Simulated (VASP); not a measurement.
Wanted: the native input for a VASP 6.6.1 run.

```yaml
Task: single point
Functional: PBE
Potentials_or_basis: VASP PAW PBE potentials, release 64 (Lu, Al, N)
Cutoff: 600 eV
k_mesh: 4 × 4 × 1
Occupations: gaussian, width 0.15 eV
Spin: no spin polarisation
Dipole_correction: no
Further_INCAR_settings: ALGO = Normal; EDIFF = 1e-06; NBANDS = 37
```

The structure of LuAl3N4 lies in POSCAR:

```
LuAl3N4
1.0
    3.2621334598      0.0000000000      0.0000000000
   -1.6310667299      2.8250904468      0.0000000000
    0.0000000000      0.0000000000     10.5258197574
Lu Al N
1 3 4
Direct
    0.0000000000      0.0000000000      0.7484063015
    0.0000000000      0.0000000000      0.2502202057
    0.3333333333      0.6666666667      0.0183551692
    0.3333333333      0.6666666667      0.4827931920
    0.0000000000      0.0000000000      0.9651741539
    0.0000000000      0.0000000000      0.4322206208
    0.3333333333      0.6666666667      0.6630431351
    0.3333333333      0.6666666667      0.1997872117
```

The cell was generated, and may not be a known phase.

The input as run:

INCAR

```
SYSTEM = LuAl3N4
  PREC = Accurate
  ENCUT = 600
  EDIFF = 1E-6
  ISMEAR = 0
  SIGMA = 0.15
  LREAL = .False.
  LASPH = .True.
  NELM = 120
  ALGO = Normal
  ISIF = 2
  LWAVE = .False.
  LCHARG = .True.
  GGA = PE
  LELF = .True.
  LVHAR = .True.
  NBANDS = 37
  GGA_COMPAT = .False.
```

KPOINTS

```
regular mesh
0
Gamma
  4 4 1
  0 0 0
```

Potentials or basis: VASP PAW PBE potentials, release 64 (Lu, Al, N).

Command:

```console
$ cat potpaw_PBE.64/Lu/POTCAR potpaw_PBE.64/Al/POTCAR potpaw_PBE.64/N/POTCAR > POTCAR
$ mpirun -np 1 vasp_std > vasp.out
```

Results of the run:

```json
{"Pressure": "-0.3 GPa", "Largest force": "0.147 eV/Å", "Band gap on the k mesh": "2.99 eV (least direct gap 3.21 eV)"}
```

Caveat: the k points lie up to 0.60 Å⁻¹ apart; spin-orbit coupling is left out, which moves the levels of the heavy elements.

Wall time 38 s on 1 thread of Intel Xeon 8481C, with other jobs on the host, peak memory 0.25 GiB.
